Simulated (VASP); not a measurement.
Set up this calculation in VASP 6.6.1, as the native input.

```yaml
Task: single point
Functional: PBE0
Potentials_or_basis: VASP PAW PBE potentials, release 64 (Cd)
Cutoff: 520 eV
k_mesh: 1 × 1 × 1
Occupations: fermi-dirac, width 0.01 eV
Spin: collinear spin, zero start
Starting_moments: "[0.01] μB"
Dipole_correction: no
Grid_for_exact_exchange_PRECFOCK: Normal
Further_INCAR_settings: ALGO = Normal; EDIFF = 1e-06; NBANDS = 16; ISYM = 0
Share_of_exact_exchange: 0.25
```

Cd:

```
Cd
1.0
    14.00000    0.00000    0.00000
     0.00000   14.40000    0.00000
     0.00000    0.00000   14.80000
Cd
1
Cartesian
  7.0000 7.2000 7.4000
```

One way to write it, as run:

POSCAR

```
Cd
1.0
   14.0000000000      0.0000000000      0.0000000000
    0.0000000000     14.4000000000      0.0000000000
    0.0000000000      0.0000000000     14.8000000000
Cd
1
Direct
    0.5000000000      0.5000000000      0.5000000000
```

INCAR.step1

```
PREC = Accurate ; ENCUT = 520
EDIFF = 1E-5 ; ISMEAR = -1
SIGMA = 0.01 ; LREAL = F
LASPH = T ; NELM = 150
ALGO = Normal ; ISIF = 2
LWAVE = T ; ISPIN = 2
MAGMOM = 0.01 ; LORBIT = 11
GGA = PE ; ISYM = 0
NBANDS = 16
```

INCAR.step2

```
PREC = Accurate ; ENCUT = 520
EDIFF = 1E-6 ; ISMEAR = -1
SIGMA = 0.01 ; LREAL = F
LASPH = T ; NELM = 150
ALGO = Normal ; ISIF = 2
LWAVE = F ; LCHARG = T
ISPIN = 2 ; MAGMOM = 0.01
LORBIT = 11 ; GGA = PE
LHFCALC = T ; AEXX = 0.25
PRECFOCK = Normal ; LELF = T
LVHAR = T ; ISTART = 1
ISYM = 0 ; NBANDS = 16
```

KPOINTS

```
Automatic mesh
0
Gamma
  1 1 1
```

Potentials or basis: VASP PAW PBE potentials, release 64 (Cd).

Run with:

```sh
$ cat potpaw_PBE.64/Cd/POTCAR > POTCAR
$ cp INCAR.step1 INCAR
$ mpirun -np 1 vasp_gam > vasp.out
$ cp INCAR.step2 INCAR
$ mpirun -np 1 vasp_gam > vasp.out
```

Results of the run:

* Pressure: 0.0 GPa
* Band gap on the k mesh: 5.74 eV
* Net moment: 0.00 μB per cell
* Valence electrons inside the program's atomic spheres: Cd 10.34

Caveat: the PAW data sets were made with another functional, which shifts forces and pressure a little.

It took 5.1 min on 1 thread of AMD EPYC 9R45 96-Core Processor (Zen 5), on a shared host, peak memory 2.7 GiB.
